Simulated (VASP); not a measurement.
## AlSi11N15 (a cell with a defect): single point with PBE

System: AlSi11N15 (a cell with a defect).

```xyz
27
Lattice="7.6634 0.0000 0.0000 -3.8317 6.6367 0.0000 0.0000 0.0000 5.8523" Properties=species:S:1:pos:R:3 pbc="T T T"
Si   -1.3412    5.5813    2.2651
Si    2.1099    1.5413    0.7274
Si    4.0922    3.8869    0.7269
Si   -0.3243    2.7345    2.1835
Si    1.6503    5.0189    2.1630
Si    5.2959    1.0966    0.7277
Si   -1.3387    5.5856    5.0385
Si    4.1362    3.9654    3.6537
Si   -0.3245    2.7362    5.1239
Si    1.6512    5.0189    5.1442
Si    5.2041    0.9696    3.6546
N    -0.0017    4.4717    2.2252
N     3.8248    2.1426    0.7286
N     4.8576    4.4668    2.2176
N    -1.5014    6.4268    0.7271
N     2.4639    4.5325    0.7277
N     1.2343    2.0065    2.1273
N    -1.1867    2.3756    0.7276
N     5.5513    0.1296    2.1556
N    -0.0011    4.4734    5.0808
N     4.8584    4.4675    5.0888
N    -0.3823    7.4158    3.6581
N     2.4245    4.3947    3.6533
N     1.2348    2.0093    5.1807
N    -1.1703    2.2329    3.6538
N     5.5545    0.1294    5.1527
Al    2.1695    2.0099    3.6538
```

```yaml
Program: VASP 6.6.1
Task: single point
Functional: PBE
Potentials_or_basis: VASP PAW PBE potentials, release 64 (Si, N, Al)
Cutoff: 520 eV
k_mesh: 1 × 1 × 1
Occupations: fermi-dirac, width 0.01 eV
Spin: no spin polarisation
```

- Pressure: -0.1 GPa
- Largest force: 0.038 eV/Å

Forces on the atoms (eV/Å):
```
Si  -0.001 -0.007 -0.014
Si   0.001 -0.016  0.003
Si  -0.001  0.022  0.002
Si  -0.001  0.016  0.002
Si   0.005 -0.015  0.011
Si   0.007 -0.005  0.000
Si  -0.004 -0.011  0.017
Si  -0.026 -0.012 -0.001
Si  -0.002  0.015 -0.002
Si   0.005 -0.013 -0.010
Si   0.038  0.000  0.001
N    0.009 -0.014  0.009
N   -0.006 -0.010 -0.001
N   -0.006 -0.003 -0.008
N    0.002  0.033 -0.001
N    0.011 -0.006 -0.001
N    0.009  0.004  0.003
N    0.001 -0.003 -0.001
N   -0.014  0.012  0.001
N    0.009 -0.014 -0.009
N   -0.005 -0.002  0.006
N   -0.009 -0.002 -0.002
N   -0.004  0.011  0.001
N    0.007  0.002 -0.005
N    0.002  0.001  0.000
N   -0.016  0.013 -0.002
Al  -0.010  0.006  0.000
```

Stress tensor (GPa, compression positive):
```
-2.59 -2.76  0.03
-2.76 -5.35  0.03
 0.03  0.03  7.68
```

Levels at points of the mesh, in eV from the Fermi level:
```tsv
k point	band 57	band 58	band 59	band 60	band 61	band 62	band 63	band 64	band 65	band 66
(0.00, 0.00, 0.00)	-1.18	-0.56	-0.52	-0.37	-0.30	1.53	3.74	3.87	4.02	4.47
```

Run time: 75 s on 1 thread of Intel Xeon 8481C, on a shared host, peak memory 0.4 GiB.

Caveat: the k points lie up to 1.07 Å⁻¹ apart, too coarse for converged energies, forces and pressures.
